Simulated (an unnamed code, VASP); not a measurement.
## TiAl in VASP and in the unnamed code

```
Ti Al
1.0
     2.82189    0.00000    0.00000
     0.00000    2.82189    0.00000
     0.00000    0.00000    4.07730
Ti Al
1 1
Cartesian
  1.4109 1.4109 2.0386
  0.0000 0.0000 0.0000
```

Alike in both runs: functional PBE; k mesh 14 × 14 × 10; occupations gaussian, width 0.1 eV; no spin polarisation.

The unnamed code relaxed the structure, and its values are those at the end. VASP's run is a single point on that final structure, the one shown.

```csv
,VASP,unnamed code
version,VASP 6.6.1,unnamed code
potentials or method,"VASP PAW PBE potentials, release 64 (Ti_sv, Al), cutoff 520 eV","scalar-relativistic, plane waves, PAW"
valence electrons in the cell,15,15
```

|  | VASP | unnamed code | unnamed code less VASP |
| --- | --- | --- | --- |
| gap on the k mesh at the Fermi level (eV) | none | none | - |
| pressure (GPa) | 0.0 | 0.0 | +0.03 |

A gap of «none» marks a metal or a gap that the smearing closes. The functional is the same, so the differences come from potentials, cutoffs and numerics.

Time and hardware:

|  | VASP | unnamed code |
| --- | --- | --- |
| wall time | not given | 31 s |
| run on | 1 core | 1 thread |
| processor | Intel Xeon Platinum 8259CL (Skylake/Cascade Lake) | not recorded |
| launch command | `mpirun -np 1 vasp_std > vasp.out` | `dft run input.yaml --threads 1 --pin off --max-ram 1331MiB --backend cpu --events-out ev --progress --plain --runs-dir out` |

Each time is that of a single run on a host shared with other jobs, which can slow it. The unnamed code's time covers its whole relaxation, of 7 steps. The unnamed code was a development build.
